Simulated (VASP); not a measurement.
# AgI (F-43m) in VASP: a series of runs

The runs below take AgI through single point, with LDA.

Everything below comes from runs of VASP 6.6.1. Logs are shortened: lines on timing, memory, paths and dates and some standing lists are left out, and cuts for length are marked.

### Step 1. The cell of the first run

The structure is cubic, space group F-43m (No. 216). Conventional cell: a = 6.516 Å, b = 6.516 Å, c = 6.516 Å, α = 90.00°, β = 90.00°, γ = 90.00°. I (site symmetry -43m) has 4 Ag at 2.82 Å within 3.7 Å. Within 3.7 Å of Ag (site symmetry -43m) lie 4 I at 2.82 Å.

### Step 2. Single point, LDA

Contents of INCAR:

```
SYSTEM = AgI
PREC = Accurate
ENCUT = 500
EDIFF = 1E-6
ISMEAR = -1
SIGMA = 0.05
LREAL = .FALSE.
LASPH = .TRUE.
NELM = 120
ALGO = Normal
ISIF = 2
LWAVE = .FALSE.
LCHARG = .FALSE.
GGA = CA
NBANDS = 16
GGA_COMPAT = .FALSE.
```

Contents of KPOINTS:

```
Automatic mesh
0
G
  7 7 7
  0 0 0
```

Contents of POSCAR:

```
AgI
1.0
    0.0000000000      3.2579343995      3.2579343995
    3.2579343995      0.0000000000      3.2579343995
    3.2579343995      3.2579343995      0.0000000000
I Ag
1 1
Direct
    0.7500000000      0.7500000000      0.7500000000
    0.0000000000      0.0000000000      0.0000000000
```

Potentials or basis: VASP PAW LDA potentials, release 64 (I, Ag).

On the command line:

```sh
cat potpaw_LDA.64/I/POTCAR potpaw_LDA.64/Ag/POTCAR > POTCAR
mpirun -np 1 vasp_std > vasp.out
```

OUTCAR:

```text
SYSTEM = AgI
   PREC = Accurate
   ENCUT = 500
   EDIFF = 1E-6
   ISMEAR = -1
   LREAL = .FALSE.
   LASPH = .TRUE.
   NELM = 120
   ISIF = 2
   GGA = CA

 ion  position               nearest neighbor table
   1  0.750  0.750  0.750-   2 2.82   2 2.82   2 2.82   2 2.82
   2  0.000  0.000  0.000-   1 2.82   1 2.82   1 2.82   1 2.82

  LATTYP: Found a face centered cubic cell.
 ALAT       =     6.5158687990

  Lattice vectors:

 A1 = (   0.0000000000,   3.2579343995,   3.2579343995)
 A2 = (   3.2579343995,   0.0000000000,   3.2579343995)
 A3 = (   3.2579343995,   3.2579343995,   0.0000000000)

Analysis of symmetry for initial positions (statically):
=====================================================================
 Subroutine PRICEL returns:
 Original cell was already a primitive cell.

 Routine SETGRP: Setting up the symmetry group for a
 face centered cubic supercell.

 Subroutine GETGRP returns: Found 24 space group operations
 (whereof 24 operations were pure point group operations)
 out of a pool of 48 trial point group operations.

The static configuration has the point symmetry T_d .

Analysis of symmetry for dynamics (positions and initial velocities):
=====================================================================
 Subroutine PRICEL returns:
 Original cell was already a primitive cell.

 Routine SETGRP: Setting up the symmetry group for a
 face centered cubic supercell.

 Subroutine GETGRP returns: Found 24 space group operations
 (whereof 24 operations were pure point group operations)
 out of a pool of 48 trial point group operations.

The dynamic configuration has the point symmetry T_d .

 Subroutine INISYM returns: Found 24 space group operations
 (whereof 24 operations are pure point group operations),
 and found     1 'primitive' translations

----------------------------------------------------------------------------------------

                                     Primitive cell

  volume of cell :      69.1603

  direct lattice vectors                    reciprocal lattice vectors
     0.000000000  3.257934399  3.257934399    -0.153471476  0.153471476  0.153471476
     3.257934399  0.000000000  3.257934399     0.153471476 -0.153471476  0.153471476
     3.257934399  3.257934399  0.000000000     0.153471476  0.153471476 -0.153471476

  length of vectors
     4.607415013  4.607415013  4.607415013     0.265820393  0.265820393  0.265820393

  position of ions in fractional coordinates (direct lattice)
     0.750000000  0.750000000  0.750000000
     0.000000000  0.000000000  0.000000000

  ion indices of the primitive-cell ions
   primitive index   ion index
                 1           1
                 2           2

----------------------------------------------------------------------------------------

 KPOINTS: Automatic mesh

Automatic generation of k-mesh.
 Grid dimensions read from file:
 generate k-points for:    7    7    7

 Generating k-lattice:

  Cartesian coordinates                     Fractional coordinates (reciprocal lattice)
    -0.021924497  0.021924497  0.021924497     0.142857143  0.000000000  0.000000000
     0.021924497 -0.021924497  0.021924497     0.000000000  0.142857143  0.000000000
     0.021924497  0.021924497 -0.021924497     0.000000000  0.000000000  0.142857143

  Length of vectors
     0.037974342  0.037974342  0.037974342

  Shift w.r.t. Gamma in fractional coordinates (k-lattice)
     0.000000000  0.000000000  0.000000000

 Subroutine IBZKPT returns following result:
 ===========================================

 Found     20 irreducible k-points:

 Following reciprocal coordinates:
            Coordinates               Weight
  0.000000  0.000000  0.000000      1.000000
  0.142857  0.000000  0.000000      8.000000
  0.285714  0.000000  0.000000      8.000000
  0.428571  0.000000  0.000000      8.000000
  0.142857  0.142857  0.000000      6.000000
  0.285714  0.142857  0.000000     24.000000
[... 12 lines left out ...]
 -0.428571  0.428571  0.142857     24.000000
 -0.285714  0.428571  0.142857     24.000000
   k-points           NKPTS =     20   k-points in BZ     NKDIM =     20   number of bands    NBANDS=     16
   number of dos      NEDOS =    301   number of ions     NIONS =      2
   total plane-waves  NPLWV =  46656
   dimension x,y,z NGX =    36 NGY =   36 NGZ =   36
   dimension x,y,z NGXF=    72 NGYF=   72 NGZF=   72
   ions per type =               1   1
   NGX,Y,Z   is equivalent  to a cutoff of  12.99, 12.99, 12.99 a.u.
   NGXF,Y,Z  is equivalent  to a cutoff of  25.98, 25.98, 25.98 a.u.
 SYSTEM =  AgI
   PREC   = accura    normal or accurate (medium, high low for compatibility)
   ISTART =      0    job   : 0-new  1-cont  2-samecut
   ICHARG =      2    charge: 1-file 2-atom 10-const
   ISPIN  =      1    spin polarized calculation?
   LNONCOLLINEAR =      F non collinear calculations
   LSORBIT =      F    spin-orbit coupling
   LASPH  =      T    aspherical Exc in radial PAW
   ENCUT  =  500.0 eV  36.75 Ry    6.06 a.u.   8.40  8.40  8.40*2*pi/ulx,y,z
   NELM   =    120;   NELMIN=  2; NELMDL= -5     # of ELM steps
   EDIFF  = 0.1E-05   stopping-criterion for ELM
   LREAL  =      F    real-space projection
   EDIFFG = 0.1E-04   stopping-criterion for IOM
   NSW    =      0    number of steps for IOM
   IBRION =     -1    ionic relax: 0-MD 1-quasi-New 2-CG
   NFREE  =      0    steps in history (QN), initial steepest desc. (CG)
   ISIF   =      2    stress and relaxation
   ISYM   =      2    0-nonsym 1-usesym 2-fastsym
   POTIM  = 0.5000    time-step for ionic-motion
   TEBEG  =    0.0;   TEEND  =   0.0 temperature during run
   PSTRESS=    0.0 pullay stress
   NELECT =      18.0000    total number of electrons
   NUPDOWN=      -1.0000    fix difference up-down
   EMIN   =  10.00;   EMAX   =-10.00  energy-range for DOS
   EFERMI =   0.00;   METHOD = LEGACY
   ISMEAR =    -1;   SIGMA  =   0.05  broadening in eV -4-tet -1-fermi 0-gaus
   EFERMI_NEDOS =   21; number of points for ismear=-14 and -15
   IALGO  =     38    algorithm
   IMIX   =      4    mixing-type and parameters
     AMIX     =   0.40;   BMIX     =  1.00
     AMIX_MAG =   1.60;   BMIX_MAG =  1.00
  volume/ion in A,a.u.               =      34.58       233.36
  Fermi-wavevector in a.u.,A,eV,Ry     =   1.045234  1.975205 14.864544  1.092513
  Thomas-Fermi vector in A             =   2.180020
   LORBIT       =      0    0 simple, 1 ext, 2 COOP (PROOUT), +10 PAW based schemes
   GGA     = CA    functional components
   LHFCALC =     F    Hartree Fock is set to
   AEXX    =    0.0000 exact exchange contribution
   IVDW    =     0    specifies the selected vdW correction
   LEPSILON=     F    determine dielectric tensor
   LRPA    =     F    only Hartree local field effects (RPA)
 non-spin polarized calculation
  energy-cutoff  :      500.00
  volume of cell :       69.16
 maximum number of plane-waves:      1807
 NGX is ok and might be reduce to    36
   NGX = 17   NGY = 17   NGZ = 17

 number of electron      18.0000000 magnetization

 Free energy of the ion-electron system (eV)
  ---------------------------------------------------
  ext. energy  EPLUGINS =         0.00000000
  ---------------------------------------------------
  free energy    TOTEN  =        -6.07756062 eV

  energy without entropy =       -6.07756034  energy(sigma->0) =       -6.07756048

 E-fermi :   3.3766     XC(G=0):  -8.8103

 val. band max:        2.7973176910   @ k =   0.0000   0.0000   0.0000
 cond. band min:       3.8853288218   @ k =   0.0000   0.0000   0.0000
 fundamental gap:      1.0880111308
 Fermi energy:         3.3766256685

 k-point     1 :       0.0000    0.0000    0.0000
  band No.  band energies     occupation
      1     -10.0067      2.00000
      2      -1.4021      2.00000
      3      -1.4021      2.00000
      4      -1.4021      2.00000
      5      -0.2814      2.00000
      6      -0.2814      2.00000
[... 8 lines left out ...]
     15      12.8320      0.00000
     16      12.8320      0.00000

 k-point     2 :       0.1429    0.0000    0.0000
  band No.  band energies     occupation
      1      -9.9552      2.00000
      2      -1.4335      2.00000
      3      -1.3678      2.00000
      4      -1.3678      2.00000
      5      -0.2860      2.00000
      6      -0.2860      2.00000
[... 8 lines left out ...]
     15      12.1015      0.00000
     16      12.1734      0.00000

 k-point     3 :       0.2857    0.0000    0.0000
  band No.  band energies     occupation
      1      -9.8356      2.00000
      2      -1.4531      2.00000
      3      -1.2939      2.00000
      4      -1.2939      2.00000
      5      -0.2816      2.00000
      6      -0.2816      2.00000
[... 8 lines left out ...]
     15      12.0738      0.00000
     16      12.0738      0.00000

 k-point     4 :       0.4286    0.0000    0.0000
  band No.  band energies     occupation
      1      -9.7353      2.00000
      2      -1.3695      2.00000
      3      -1.2400      2.00000
      4      -1.2400      2.00000
      5      -0.2579      2.00000
      6      -0.2579      2.00000
[... 8 lines left out ...]
     15      13.1498      0.00000
     16      13.1498      0.00000

 k-point     5 :       0.1429    0.1429    0.0000
  band No.  band energies     occupation
      1      -9.9381      2.00000
      2      -1.4767      2.00000
      3      -1.3376      2.00000
      4      -1.3376      2.00000
      5      -0.3116      2.00000
      6      -0.2655      2.00000
[... 8 lines left out ...]
     15      12.8110      0.00000
     16      12.9348      0.00000

 k-point     6 :       0.2857    0.1429    0.0000
  band No.  band energies     occupation
      1      -9.8411      2.00000
      2      -1.5144      2.00000
      3      -1.2673      2.00000
      4      -1.2571      2.00000
      5      -0.3236      2.00000
      6      -0.2522      2.00000
[... 8 lines left out ...]
     15      12.8381      0.00000
     16      13.2141      0.00000

 k-point     7 :       0.4286    0.1429    0.0000
  band No.  band energies     occupation
      1      -9.7334      2.00000
      2      -1.4313      2.00000
      3      -1.2057      2.00000
      4      -1.1918      2.00000
      5      -0.2863      2.00000
      6      -0.2422      2.00000
[... 8 lines left out ...]
     15      13.0134      0.00000
     16      13.5560      0.00000

 k-point     8 :      -0.4286    0.1429    0.0000
  band No.  band energies     occupation
      1      -9.6992      2.00000
      2      -1.3031      2.00000
      3      -1.2163      2.00000
      4      -1.1891      2.00000
      5      -0.2753      2.00000
      6      -0.2650      2.00000
[... 8 lines left out ...]
     15      12.9617      0.00000
     16      13.2131      0.00000

 k-point     9 :      -0.2857    0.1429    0.0000
  band No.  band energies     occupation
      1      -9.7668      2.00000
      2      -1.4027      2.00000
      3      -1.2580      2.00000
      4      -1.2466      2.00000
      5      -0.3054      2.00000
      6      -0.2487      2.00000
[... 8 lines left out ...]
     15      12.7086      0.00000
     16      13.5588      0.00000
[... 96 lines left out ...]
 k-point    15 :       0.4286    0.4286    0.0000
  band No.  band energies     occupation
      1      -9.6460      2.00000
      2      -1.6921      2.00000
      3      -0.9433      2.00000
      4      -0.9433      2.00000
      5      -0.2429      2.00000
      6      -0.2003      2.00000
[... 8 lines left out ...]
     15      13.5195      0.00000
     16      15.0899      0.00000

 k-point    16 :      -0.4286    0.4286    0.0000
  band No.  band energies     occupation
      1      -9.6268      2.00000
      2      -1.6187      2.00000
      3      -0.9437      2.00000
      4      -0.8978      2.00000
      5      -0.2177      2.00000
      6      -0.1174      2.00000
[... 8 lines left out ...]
     15      13.7187      0.00000
     16      14.7572      0.00000

 k-point    17 :       0.4286    0.2857    0.1429
  band No.  band energies     occupation
      1      -9.7496      2.00000
      2      -1.5022      2.00000
      3      -1.2047      2.00000
      4      -1.1551      2.00000
      5      -0.3184      2.00000
      6      -0.2375      2.00000
[... 8 lines left out ...]
     15      13.6265      0.00000
     16      14.4441      0.00000

 k-point    18 :      -0.4286    0.2857    0.1429
  band No.  band energies     occupation
      1      -9.6741      2.00000
      2      -1.3545      2.00000
      3      -1.2066      2.00000
      4      -1.0371      2.00000
      5      -0.2966      2.00000
      6      -0.2525      2.00000
[... 8 lines left out ...]
     15      13.2521      0.00000
     16      14.2816      0.00000

 k-point    19 :      -0.4286    0.4286    0.1429
  band No.  band energies     occupation
      1      -9.6417      2.00000
      2      -1.5344      2.00000
      3      -1.0375      2.00000
      4      -0.9335      2.00000
      5      -0.2542      2.00000
      6      -0.1904      2.00000
[... 8 lines left out ...]
     15      13.9572      0.00000
     16      14.3979      0.00000

 k-point    20 :      -0.2857    0.4286    0.1429
  band No.  band energies     occupation
      1      -9.6329      2.00000
      2      -1.3699      2.00000
      3      -1.1211      2.00000
      4      -0.9096      2.00000
      5      -0.3477      2.00000
      6      -0.1605      2.00000
[... 8 lines left out ...]
     15      13.3866      0.00000
     16      15.0602      0.00000

------------------------ aborting loop because EDIFF is reached ----------------------------------------

  FORCE on cell =-STRESS in cart. coord.  units (eV):
  Direction    XX          YY          ZZ          XY          YZ          ZX
  --------------------------------------------------------------------------------------
  -------------------------------------------------------------------------------------
  Total       -1.1278881     -1.1278881     -1.1278881      0.0000000      0.0000000      0.0000000
  in kB      -26.1288073    -26.1288073    -26.1288073      0.0000000      0.0000000      0.0000000
  external PRESSURE =     -26.1288073 kB  Pullay stress =       0.0000000 kB

 VOLUME and BASIS-vectors are now :
 -----------------------------------------------------------------------------
  energy-cutoff  :      500.00
  volume of cell :       69.16
      direct lattice vectors                 reciprocal lattice vectors
     0.000000000  3.257934399  3.257934399    -0.153471476  0.153471476  0.153471476
     3.257934399  0.000000000  3.257934399     0.153471476 -0.153471476  0.153471476
     3.257934399  3.257934399  0.000000000     0.153471476  0.153471476 -0.153471476

 POSITION                                       TOTAL-FORCE (eV/Angst)
 -----------------------------------------------------------------------------------
      4.88690      4.88690      4.88690         0.000000      0.000000      0.000000
      0.00000      0.00000      0.00000         0.000000     -0.000000     -0.000000
 -----------------------------------------------------------------------------------
    total drift:                                0.000000      0.000000      0.000000

  FREE ENERGIE OF THE ION-ELECTRON SYSTEM (eV)
  ---------------------------------------------------
  free  energy   TOTEN  =        -6.0775606176 eV

  energy  without entropy=       -6.0775603441  energy(sigma->0) =       -6.07756048
```

Wall time 20 s (1 thread of Intel Xeon Platinum 8375C at 2.90GHz (Ice Lake), shared host); peak memory 0.18 GiB.

Results:

```yaml
Free_energy: -6.0776 eV
Pressure: -2.6 GPa
Band_gap_on_the_k_mesh: 1.09 eV, direct
```

Caveat: spin-orbit coupling is left out, which moves the levels of the heavy elements.

### Step 3. Single point, LDA

This run uses another cell than the first one, of 35.26 Å³/atom, 1.020 times its volume.

Contents of INCAR:

```
SYSTEM = AgI
PREC     = Accurate       ! precision mode
ENCUT    = 500            ! plane-wave cutoff, eV
EDIFF    = 1E-6           ! SCF threshold, eV
ISMEAR   = -1             ! smearing method
SIGMA    = 0.05           ! smearing width, eV
LREAL    = .FALSE.        ! projectors in reciprocal space
LASPH    = .TRUE.         ! aspherical terms in the spheres
NELM     = 120            ! most SCF steps
ALGO     = Normal         ! electronic algorithm
ISIF     = 2              ! what is computed and relaxed
LWAVE    = .FALSE.        ! write WAVECAR
LCHARG   = .FALSE.        ! write CHGCAR
GGA      = CA             ! functional
NBANDS   = 16             ! bands
GGA_COMPAT= .FALSE.
```

KPOINTS is that of step 2.

Contents of POSCAR:

```
AgI
1.0
    0.0000000000      3.2790904105      3.2790904105
    3.2790904105      0.0000000000      3.2790904105
    3.2790904105      3.2790904105      0.0000000000
I Ag
1 1
Direct
    0.7500000000      0.7500000000      0.7500000000
    0.0000000000      0.0000000000      0.0000000000
```

Potentials or basis: VASP PAW LDA potentials, release 64 (I, Ag).

On the command line:

```sh
cat potpaw_LDA.64/I/POTCAR potpaw_LDA.64/Ag/POTCAR > POTCAR
mpirun -np 1 vasp_std > vasp.out
```

Run time: 20 s. Hardware: 1 thread of Intel Xeon Platinum 8375C at 2.90GHz (Ice Lake), shared host; peak memory 0.18 GiB.

Results (log left out):

* Free energy: -6.0534 eV
* Pressure: -3.1 GPa
* Band gap on the k mesh: 1.09 eV, direct

Levels at points of the mesh, in eV from the valence-band top:
```
           k point  band 6  band 7  band 8  band 9  band 10  band 11  band 12  band 13
(0.00, 0.00, 0.00)   -3.00    0.00    0.00    0.00     1.09     5.68     5.68     5.68
```

Caveat: spin-orbit coupling is left out, which moves the levels of the heavy elements. A hybrid or GW would open this gap; LDA tends to underestimate it.

### Step 4. Single point, LDA

This run uses another cell than the first one, of 35.94 Å³/atom, 1.039 times its volume.

Contents of INCAR:

```
PREC = Accurate
ENCUT = 500
EDIFF = 1E-6
ISMEAR = -1
SIGMA = 0.05
LREAL = False
LASPH = True
NELM = 120
ALGO = Normal
ISIF = 2
LWAVE = False
LCHARG = True
LELF = True
LVHAR = True
NBANDS = 16
GGA_COMPAT = False
```

Contents of KPOINTS:

```
regular mesh
0
Gamma
  7 7 7
```

Contents of POSCAR:

```
AgI
1.0
    0.0000000000      3.2999768998      3.2999768998
    3.2999768998      0.0000000000      3.2999768998
    3.2999768998      3.2999768998      0.0000000000
I Ag
1 1
Direct
    0.7500000000      0.7500000000      0.7500000000
    0.0000000000      0.0000000000      0.0000000000
```

On the command line:

```sh
cat potpaw_LDA.64/I/POTCAR potpaw_LDA.64/Ag/POTCAR > POTCAR
mpirun -np 1 vasp_std > vasp.out
```

Wall time 21 s (1 thread of Intel Xeon Platinum 8375C at 2.90GHz (Ice Lake), shared host); peak memory 0.18 GiB.

The run converged. Its results:

| Quantity | Value |
| --- | --- |
| Free energy | -6.0254 eV |
| Pressure | -3.5 GPa |
| Band gap on the k mesh | 1.09 eV, direct |

Levels at points of the mesh, in eV from the valence-band top:
```csv
k point,band 7,band 8,band 9,band 10,band 11,band 12
"(0.00, 0.00, 0.00)",0.00,0.00,0.00,1.09,5.71,5.71
```

Caveat: spin-orbit coupling is left out, which moves the levels of the heavy elements.

### Step 5. Overview

| cell | gap on the mesh (eV) | pressure (GPa) |
| --- | --- | --- |
| a = 4.607 Å, angles 60.0°, 2 atoms | 1.09 | -2.6 |
| a = 4.637 Å, angles 60.0°, 2 atoms | 1.09 | -3.1 |
| a = 4.667 Å, angles 60.0°, 2 atoms | 1.09 | -3.5 |

Alike in all rows: task single point; level LDA; potentials or basis VASP PAW LDA potentials, release 64 (I, Ag); no spin polarisation; k mesh 7 × 7 × 7; cutoff (eV) 500; smearing fermi-dirac 0.05 eV.

Caveats: spin-orbit coupling is left out, which moves the levels of the heavy elements.

Total energies depend on the potentials used, so only differences within one code and one set of settings carry meaning.
